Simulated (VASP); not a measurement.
# CoSi12N16 (a cell with a defect) in VASP: notebook

CoSi12N16 (a cell with a defect) is run at these levels: PBE; tasks: single point.

All numbers are computed with VASP 6.6.1; they aren't measurements. Logs are shortened: lines on timing, memory, paths and dates and some standing lists are left out, and cuts for length are marked.

## 1. The cell of the first run

The cell holds a defect, 29 atoms: a = 7.663 Å, b = 7.663 Å, c = 5.852 Å, α = 90.00°, β = 90.00°, γ = 120.00°.

## 2. Single point, PBE, collinear spin, ferromagnetic start

INCAR

```
SYSTEM = CoSi12N16
PREC     = Accurate       ! precision mode
ENCUT    = 520            ! plane-wave cutoff, eV
EDIFF    = 1E-6           ! SCF threshold, eV
ISMEAR   = -1             ! smearing method
SIGMA    = 0.01           ! smearing width, eV
LREAL    = .False.        ! projectors in reciprocal space
LASPH    = .True.         ! aspherical terms in the spheres
NELM     = 200            ! most SCF steps
ALGO     = Normal         ! electronic algorithm
ISIF     = 2              ! what is computed and relaxed
LWAVE    = .False.        ! write WAVECAR
LCHARG   = .False.        ! write CHGCAR
ISPIN    = 2              ! spin polarisation
MAGMOM   = 0 0 0 0 0 0 0 0 0 0 -0.01 0 0 0 0 0 0.01 0 0 0 0 0 0 0 0.01 0 0 0 1.19 ! initial moments
LORBIT   = 11             ! projections on sites
NUPDOWN  = 1.0            ! fixed moment
LMAXMIX  = 4              ! l up to which the mixer works
GGA      = PE             ! functional
NBANDS   = 92             ! bands
GGA_COMPAT= .False.
```

KPOINTS

```
regular mesh
0
Gamma
  1 1 1
  0 0 0
```

POSCAR

```
CoSi12N16
1.0
    7.6633883300      0.0000000000      0.0000000000
   -3.8316941700      6.6366889800      0.0000000000
    0.0000000000      0.0000000000      5.8522780000
Si N Co
12 16 1
Direct
    0.2318262921      0.8238553918      0.3789719149
    0.4046311625      0.2255338475      0.1297433239
    0.8264649135      0.5974992970      0.1338868386
    0.1815048889      0.4101628098      0.3779615391
    0.5937311241      0.7723033301      0.3760614243
    0.7782209755      0.1799135086      0.1309920684
    0.2353859047      0.8259449880      0.8783126844
    0.4078772957      0.2295747178      0.6266626432
    0.8232515926      0.5986244062      0.6268278780
    0.1795016468      0.4084239910      0.8782976475
    0.6017568645      0.7703024830      0.8694462225
    0.7784890158      0.1813990385      0.6265881423
    0.3355244162      0.6689025225      0.3746298450
    0.6685086083      0.3352394555      0.1285183308
    0.9687361200      0.6737416826      0.3817168289
    0.3060880042      0.9648437676      0.1297347802
    0.6742536797      0.7095461327      0.1282211816
    0.3278026538      0.2921819910      0.3770089186
    0.0388241932      0.3464156610      0.1293805592
    0.7097222271      0.0368160992      0.3801092498
    0.3394317888      0.6693168858      0.8758760264
    0.6703381144      0.3352885764      0.6319940714
    0.9679685108      0.6875967841      0.8797135064
    0.3053129464      0.9669085020      0.6276439704
    0.6472900878      0.6796688851      0.6175561038
    0.3186504362      0.2817641456      0.8787615694
    0.0400567345      0.3398839401      0.6273309299
    0.7253639329      0.0410772602      0.8782750922
   -0.0555889055     -0.0486965716     -0.0728938372
```

Potentials or basis: VASP PAW PBE potentials, release 64 (Si, N, Co).

The run is started by

```bash
> cat potpaw_PBE.64/Si/POTCAR potpaw_PBE.64/N/POTCAR potpaw_PBE.64/Co/POTCAR > POTCAR
> mpirun -np 1 vasp_gam > vasp.out
```

OUTCAR:

```text
SYSTEM = CoSi12N16
   PREC = Accurate
   ENCUT = 520
   EDIFF = 1E-6
   ISMEAR = -1
   LREAL = .False.
   LASPH = .True.
   NELM = 200
   ISIF = 2
   ISPIN = 2
   LORBIT = 11
   NUPDOWN = 1.0
   GGA = PE

 ion  position               nearest neighbor table
   1  0.232  0.824  0.379-  13 1.73  16 1.73  24 1.74  15 1.75   7 2.92   7 2.93   5 2.99   4 3.00
                             2 3.05   3 3.05   8 3.06   9 3.08
   2  0.405  0.226  0.130-  18 1.73  16 1.75  26 1.75  14 1.76   8 2.91   8 2.94   7 3.04   1 3.05
                             6 3.05   3 3.06   4 3.07  10 3.09
   3  0.826  0.597  0.134-  15 1.73  14 1.75  17 1.76  23 1.77  29 2.68   9 2.88   9 2.97   6 3.03
                             1 3.05   2 3.06   5 3.06  11 3.07   7 3.10
   4  0.182  0.410  0.378-  13 1.73  27 1.74  19 1.74  18 1.76  10 2.92  10 2.93   5 2.99   1 3.00
                             6 3.05  12 3.05   8 3.07   2 3.07
   5  0.594  0.772  0.376-  25 1.72  13 1.72  17 1.74  20 1.76  11 2.89  11 2.97   4 2.99   1 2.99
                             9 3.06   3 3.06   6 3.07  12 3.09
   6  0.778  0.180  0.131-  20 1.74  28 1.75  19 1.75  14 1.77  29 2.89  12 2.90  12 2.95   3 3.03
                             4 3.05   2 3.05  10 3.05   5 3.07  11 3.13
   7  0.235  0.826  0.878-  16 1.74  24 1.74  21 1.74  23 1.78  29 2.85   1 2.92   1 2.93  10 3.01
                             2 3.04  11 3.04   8 3.07   3 3.10   9 3.11
   8  0.408  0.230  0.627-  18 1.74  22 1.75  26 1.75  24 1.76   2 2.91   2 2.94   9 3.02  12 3.04
                             1 3.06   7 3.07   4 3.07  10 3.08
   9  0.823  0.599  0.627-  15 1.73  25 1.74  22 1.76  23 1.77   3 2.88  29 2.96   3 2.97  11 2.98
[... 11 lines left out ...]
  17  0.674  0.710  0.128-   5 1.74  11 1.75   3 1.76  29 2.30
  18  0.328  0.292  0.377-   2 1.73   8 1.74   4 1.76
  19  0.039  0.346  0.129-   4 1.74  10 1.74   6 1.75
  20  0.710  0.037  0.380-  12 1.73   6 1.74   5 1.76
  21  0.339  0.669  0.876-   7 1.74  10 1.75  11 1.76
  22  0.670  0.335  0.632-  12 1.75   8 1.75   9 1.76
  23  0.968  0.688  0.880-   3 1.77   9 1.77   7 1.78  29 2.14
  24  0.305  0.967  0.628-   1 1.74   7 1.74   8 1.76
  25  0.647  0.680  0.618-   5 1.72  11 1.74   9 1.74
  26  0.319  0.282  0.879-   2 1.75   8 1.75  10 1.76
  27  0.040  0.340  0.627-   4 1.74  10 1.74  12 1.75
  28  0.725  0.041  0.878-   6 1.75  12 1.75  11 1.80  29 2.13
  29  0.944  0.951  0.927-  28 2.13  23 2.14  17 2.30  11 2.30   3 2.68   7 2.85   6 2.89   9 2.96
                            10 3.05

  LATTYP: Found a hexagonal cell.
 ALAT       =     7.6633883300
 C/A-ratio  =     0.7636671597

  Lattice vectors:

 A1 = (   7.6633883300,   0.0000000000,   0.0000000000)
 A2 = (  -3.8316941700,   6.6366889800,   0.0000000000)
 A3 = (   0.0000000000,   0.0000000000,   5.8522780000)

Analysis of symmetry for initial positions (statically):
=====================================================================
 Subroutine PRICEL returns:
 Original cell was already a primitive cell.

 Routine SETGRP: Setting up the symmetry group for a
 hexagonal supercell.

 Subroutine GETGRP returns: Found  1 space group operations
 (whereof  1 operations were pure point group operations)
 out of a pool of 24 trial point group operations.

The static configuration has the point symmetry C_1 .

Analysis of symmetry for dynamics (positions and initial velocities):
=====================================================================
 Subroutine PRICEL returns:
 Original cell was already a primitive cell.

 Routine SETGRP: Setting up the symmetry group for a
 hexagonal supercell.

 Subroutine GETGRP returns: Found  1 space group operations
 (whereof  1 operations were pure point group operations)
 out of a pool of 24 trial point group operations.

The dynamic configuration has the point symmetry C_1 .

Analysis of structural, dynamic, and magnetic symmetry:
=====================================================================
 Subroutine PRICEL returns:
 Original cell was already a primitive cell.

 Routine SETGRP: Setting up the symmetry group for a
 hexagonal supercell.

 Subroutine GETGRP returns: Found  1 space group operations
 (whereof  1 operations were pure point group operations)
 out of a pool of 24 trial point group operations.

The overall configuration has the point symmetry C_1 .

 Subroutine INISYM returns: Found  1 space group operations
 (whereof  1 operations are pure point group operations),
 and found     1 'primitive' translations

----------------------------------------------------------------------------------------

                                     Primitive cell

  volume of cell :     297.6441

  direct lattice vectors                    reciprocal lattice vectors
[... 112 lines left out ...]
   LNONCOLLINEAR =      F non collinear calculations
   LSORBIT =      F    spin-orbit coupling
   LASPH  =      T    aspherical Exc in radial PAW
   ENCUT  =  520.0 eV  38.22 Ry    6.18 a.u.  14.25 14.25 10.88*2*pi/ulx,y,z
   NELM   =    200;   NELMIN=  2; NELMDL= -5     # of ELM steps
   EDIFF  = 0.1E-05   stopping-criterion for ELM
   LREAL  =      F    real-space projection
   EDIFFG = 0.1E-04   stopping-criterion for IOM
   NSW    =      0    number of steps for IOM
   IBRION =     -1    ionic relax: 0-MD 1-quasi-New 2-CG
   NFREE  =      0    steps in history (QN), initial steepest desc. (CG)
   ISIF   =      2    stress and relaxation
   ISYM   =      2    0-nonsym 1-usesym 2-fastsym
   POTIM  = 0.5000    time-step for ionic-motion
   TEBEG  =    0.0;   TEEND  =   0.0 temperature during run
   PSTRESS=    0.0 pullay stress
   NELECT =     137.0000    total number of electrons
   NUPDOWN=       1.0000    fix difference up-down
   EMIN   =  10.00;   EMAX   =-10.00  energy-range for DOS
   EFERMI =   0.00;   METHOD = LEGACY
   ISMEAR =    -1;   SIGMA  =   0.01  broadening in eV -4-tet -1-fermi 0-gaus
   EFERMI_NEDOS =   21; number of points for ismear=-14 and -15
   IALGO  =     38    algorithm
   IMIX   =      4    mixing-type and parameters
     AMIX     =   0.40;   BMIX     =  1.00
     AMIX_MAG =   1.60;   BMIX_MAG =  1.00
  volume/ion in A,a.u.               =      10.26        69.26
  Fermi-wavevector in a.u.,A,eV,Ry     =   1.264006  2.388626 21.738194  1.597712
  Thomas-Fermi vector in A             =   2.397334
   LORBIT       =     11    0 simple, 1 ext, 2 COOP (PROOUT), +10 PAW based schemes
   GGA     = PE    functional components
   LHFCALC =     F    Hartree Fock is set to
   AEXX    =    0.0000 exact exchange contribution
   IVDW    =     0    specifies the selected vdW correction
   LEPSILON=     F    determine dielectric tensor
   LRPA    =     F    only Hartree local field effects (RPA)
 spin polarized calculation
  energy-cutoff  :      520.00
  volume of cell :      297.64
 maximum number of plane-waves:      3980
 NGX is ok and might be reduce to    60
   NGX = 29   NGY = 29   NGZ = 21

 number of electron     137.0000003 magnetization       0.9999987

 Free energy of the ion-electron system (eV)
  ---------------------------------------------------
  ext. energy  EPLUGINS =         0.00000000
  ---------------------------------------------------
  free energy    TOTEN  =      -227.74070930 eV

  energy without entropy =     -227.74070930  energy(sigma->0) =     -227.74070930

 E-fermi :   9.7763     XC(G=0): -11.0640

 val. band max:        9.4998368386   @ k =   0.0000   0.0000   0.0000
 cond. band min:      10.2839962844   @ k =   0.0000   0.0000   0.0000
 fundamental gap:      0.7841594458
 Fermi energy:         9.1960134241

 spin component 1

 k-point     1 :       0.0000    0.0000    0.0000
  band No.  band energies     occupation
      1     -11.0584      1.00000
      2      -9.7333      1.00000
      3      -9.6898      1.00000
      4      -8.9119      1.00000
      5      -8.8799      1.00000
      6      -8.8601      1.00000
[... 72 lines left out ...]
     79      12.1128      0.00000
     80      12.5377      0.00000
 Fermi energy:         9.7763222265

 spin component 2

 k-point     1 :       0.0000    0.0000    0.0000
  band No.  band energies     occupation
      1     -11.0593      1.00000
      2      -9.7355      1.00000
      3      -9.6871      1.00000
      4      -8.9079      1.00000
      5      -8.8810      1.00000
      6      -8.8597      1.00000
[... 72 lines left out ...]
     79      12.1345      0.00000
     80      12.5754      0.00000
 [bands above 80 left out]

------------------------ aborting loop because EDIFF is reached ----------------------------------------

  FORCE on cell =-STRESS in cart. coord.  units (eV):
  Direction    XX          YY          ZZ          XY          YZ          ZX
  --------------------------------------------------------------------------------------
  -------------------------------------------------------------------------------------
  Total       -8.2923172     -8.5064482     29.4924560     -0.5112921      0.8986572      0.7747531
  in kB      -44.6364086    -45.7890460    158.7538536     -2.7522156      4.8373488      4.1703897
  external PRESSURE =      22.7761330 kB  Pullay stress =       0.0000000 kB

 VOLUME and BASIS-vectors are now :
 -----------------------------------------------------------------------------
  energy-cutoff  :      520.00
  volume of cell :      297.64
      direct lattice vectors                 reciprocal lattice vectors
     7.663388330  0.000000000  0.000000000     0.130490582  0.075338772  0.000000000
    -3.831694170  6.636688980  0.000000000     0.000000000  0.150677545  0.000000000
     0.000000000  0.000000000  5.852278000     0.000000000  0.000000000  0.170873632

 POSITION                                       TOTAL-FORCE (eV/Angst)
 -----------------------------------------------------------------------------------
     -1.38019      5.46767      2.21785        -0.002425      0.006647     -0.002909
      2.23667      1.49680      0.75929        -0.005302     -0.002916     -0.005158
      4.04409      3.96542      0.78354         0.000050      0.021200     -0.007503
     -0.18068      2.72212      2.21194        -0.010664     -0.004229      0.002175
      1.59076      5.12554      2.20082        -0.004215      0.010633     -0.013483
      5.27444      1.19403      0.76660         0.006258     -0.009555      0.000542
[... 21 lines left out ...]
      5.40135      0.27262      5.13991         0.002316     -0.001808      0.004126
      3.59229      6.31350      5.42568         0.023721      0.016909      0.005345
 -----------------------------------------------------------------------------------
    total drift:                                0.001657      0.001149      0.000531

  FREE ENERGIE OF THE ION-ELECTRON SYSTEM (eV)
  ---------------------------------------------------
  free  energy   TOTEN  =      -227.7407092952 eV

  energy  without entropy=     -227.7407092952  energy(sigma->0) =     -227.74070930

 total charge

# of ion       s       p       d       tot
------------------------------------------
    1        0.664   0.969   0.000   1.633
    2        0.664   0.956   0.000   1.620
    3        0.662   0.951   0.000   1.613
    4        0.663   0.968   0.000   1.631
    5        0.670   0.977   0.000   1.647
    6        0.659   0.952   0.000   1.611
[... 21 lines left out ...]
   28        1.205   2.711   0.000   3.916
   29        0.308   0.273   7.599   8.180
--------------------------------------------------
tot         27.602  55.522   7.599  90.723

 magnetization (x)

# of ion       s       p       d       tot
------------------------------------------
    1       -0.001  -0.000   0.000  -0.001
    2       -0.001  -0.001   0.000  -0.001
    3       -0.001  -0.003   0.000  -0.004
    4       -0.000  -0.001   0.000  -0.001
    5       -0.001  -0.001   0.000  -0.002
    6       -0.000  -0.003   0.000  -0.003
[... 21 lines left out ...]
   28       -0.001   0.001   0.000   0.000
   29       -0.002   0.003   1.070   1.071
--------------------------------------------------
tot         -0.017   0.028   1.070   1.082
```

It took 2.7 min on 1 thread of Intel Xeon 8481C, shared host; peak memory 0.55 GiB.

What came out:

| Quantity | Value |
| --- | --- |
| Free energy | -227.7407 eV |
| Pressure | 2.3 GPa |
| Largest force | 0.036 eV/Å |
| Net moment | 1.00 μB per cell |
| Site moments | Si -0.00, -0.01 (each value once); N +0.00, -0.00, +0.03, +0.01 (each value once); Co +1.07 μB |
| Valence electrons inside the program's atomic spheres | Si 1.63, 1.62, 1.61, 1.65 (each value once); N 3.98, 3.93, 3.95, 3.94, 3.91, 3.96, 3.92 (each value once); Co 8.18 |

Forces in eV/Å, atoms in the order of the input:
```
Si  -0.002  0.007 -0.003
Si  -0.005 -0.003 -0.005
Si   0.000  0.021 -0.008
Si  -0.011 -0.004  0.002
Si  -0.004  0.011 -0.013
Si   0.006 -0.010  0.001
Si  -0.012  0.001  0.004
Si  -0.009 -0.013  0.002
Si   0.013  0.006  0.007
Si  -0.001 -0.011  0.001
Si  -0.033  0.001  0.013
Si   0.007 -0.007 -0.003
N    0.005 -0.005  0.000
N    0.000  0.000  0.001
N    0.001  0.004  0.000
N   -0.012 -0.001 -0.003
N    0.001 -0.008  0.000
N   -0.001  0.003 -0.005
N    0.018 -0.014 -0.008
N    0.003 -0.002  0.004
N    0.003  0.000  0.001
N   -0.003  0.001 -0.001
N   -0.005 -0.004 -0.005
N   -0.007 -0.005 -0.001
N    0.015  0.011  0.002
N   -0.002  0.011  0.009
N    0.009 -0.007 -0.001
N    0.002 -0.002  0.004
Co   0.024  0.017  0.005
```

Stress tensor (GPa, compression positive):
```
-4.46 -0.28  0.42
-0.28 -4.58  0.48
 0.42  0.48 15.88
```

Caveat: the k points lie up to 1.07 Å⁻¹ apart, too coarse for converged energies, forces and pressures; the total moment is fixed, so each spin has its own Fermi level and the state may be an excited one.

## 3. Single point, PBE, collinear spin, ferromagnetic start

INCAR

```
PREC     = Accurate       # precision mode
ENCUT    = 520            # plane-wave cutoff, eV
EDIFF    = 1E-6           # SCF threshold, eV
ISMEAR   = -1             # smearing method
SIGMA    = 0.01           # smearing width, eV
LREAL    = F              # projectors in reciprocal space
LASPH    = T              # aspherical terms in the spheres
NELM     = 200            # most SCF steps
ALGO     = Normal         # electronic algorithm
ISIF     = 2              # what is computed and relaxed
LWAVE    = F              # write WAVECAR
LCHARG   = F              # write CHGCAR
ISPIN    = 2              # spin polarisation
MAGMOM   = 0 0 0 0 0 0 0 0 0 0 -0.01 0 0 0 0 0.01 0 0 0.01 0 0 0 0 0 0.03 0 0 0 1.14 # initial moments
LORBIT   = 11             # projections on sites
NUPDOWN  = 1.0            # fixed moment
LMAXMIX  = 4              # l up to which the mixer works
GGA      = PE             # functional
NBANDS   = 92             # bands
GGA_COMPAT= F
```

KPOINTS

```
Automatic mesh
0
Gamma
  1 1 1
```

POSCAR

```
CoSi12N16
1.0
    7.6633883300      0.0000000000      0.0000000000
   -3.8316941700      6.6366889800      0.0000000000
    0.0000000000      0.0000000000      5.8522780000
Si N Co
12 16 1
Direct
    0.2307584190      0.8236573085      0.3713816092
    0.4068115347      0.2292246319      0.1236401441
    0.8221945622      0.5983776866      0.1234970490
    0.1804396890      0.4097942459      0.3723518219
    0.5926010664      0.7719975568      0.3742668520
    0.7773572642      0.1810190430      0.1236787941
    0.2341690997      0.8256519788      0.8719500874
    0.4037709083      0.2253907807      0.6206288472
    0.8253406215      0.5972926135      0.6165449508
    0.1783692951      0.4079170151      0.8720171651
    0.6003877234      0.7699344697      0.8806777068
    0.7771757239      0.1795198094      0.6193403763
    0.3343825356      0.6686081423      0.3756188209
    0.6693169322      0.3350013831      0.1181877578
    0.9676425539      0.6735724860      0.3686682964
    0.3040996272      0.9665911511      0.1226266989
    0.6466782140      0.6799819985      0.1326276559
    0.3269606064      0.2920236943      0.3733383811
    0.0389651125      0.3393360289      0.1229801035
    0.7084807305      0.0364672342      0.3702056371
    0.3381063796      0.6689569254      0.8743640512
    0.6676034458      0.3349388984      0.6220363648
    0.9667611056      0.6874945478      0.8705969389
    0.3048558202      0.9646279994      0.6206390923
    0.6726268761      0.7087402819      0.6221224250
    0.3179387556      0.2818075689      0.8715624724
    0.0378332254      0.3457507641      0.6209654513
    0.7243922518      0.0406456877      0.8719412220
   -0.0569478182     -0.0494171571     -0.1768555923
```

Potentials or basis: VASP PAW PBE potentials, release 64 (Si, N, Co).

The run is started by

```bash
> cat potpaw_PBE.64/Si/POTCAR potpaw_PBE.64/N/POTCAR potpaw_PBE.64/Co/POTCAR > POTCAR
> mpirun -np 1 vasp_gam > vasp.out
```

Run time: 4.4 min. Hardware: 1 thread of Intel Xeon (Emerald Rapids), shared host; peak memory 0.54 GiB.

It converged, with:

* Free energy: -227.7408 eV
* Pressure: 2.3 GPa
* Largest force: 0.040 eV/Å
* Net moment: 1.00 μB per cell
* Site moments: Si -0.00, -0.01 (each value once); N +0.00, -0.00, +0.01, +0.03 (each value once); Co +1.07 μB
* Valence electrons inside the program's atomic spheres: Si 1.63, 1.61, 1.62, 1.65 (each value once); N 3.98, 3.94, 3.95, 3.96, 3.93, 3.91, 3.92 (each value once); Co 8.18

Forces in eV/Å, atoms in the order of the input:
```
Si  -0.006 -0.005  0.002
Si  -0.008  0.001 -0.001
Si   0.001  0.009  0.001
Si  -0.004  0.001 -0.002
Si  -0.003  0.001  0.000
Si   0.013 -0.008  0.003
Si  -0.014 -0.001  0.000
Si  -0.010 -0.004  0.005
Si   0.003  0.009 -0.012
Si   0.004  0.009  0.001
Si  -0.024 -0.011  0.011
Si   0.006 -0.001 -0.007
N    0.001 -0.009 -0.001
N   -0.006  0.001  0.011
N    0.000 -0.006  0.003
N   -0.003 -0.001  0.003
N    0.003 -0.007  0.009
N   -0.002  0.002 -0.004
N    0.004 -0.004  0.005
N    0.004  0.002  0.000
N    0.005 -0.006  0.004
N   -0.001  0.005 -0.013
N    0.017 -0.013  0.010
N   -0.001 -0.001 -0.004
N    0.004  0.005 -0.013
N    0.002  0.005 -0.002
N    0.003 -0.010 -0.003
N   -0.010  0.005  0.006
Co   0.023  0.031 -0.010
```

Stress tensor (GPa, compression positive):
```
-4.42 -0.25 -0.42
-0.25 -4.58 -0.49
-0.42 -0.49 15.91
```

Caveat: the k points lie up to 1.07 Å⁻¹ apart, too coarse for converged energies, forces and pressures; the total moment is fixed, so each spin has its own Fermi level and the state may be an excited one.

[end of part 1 of 2]
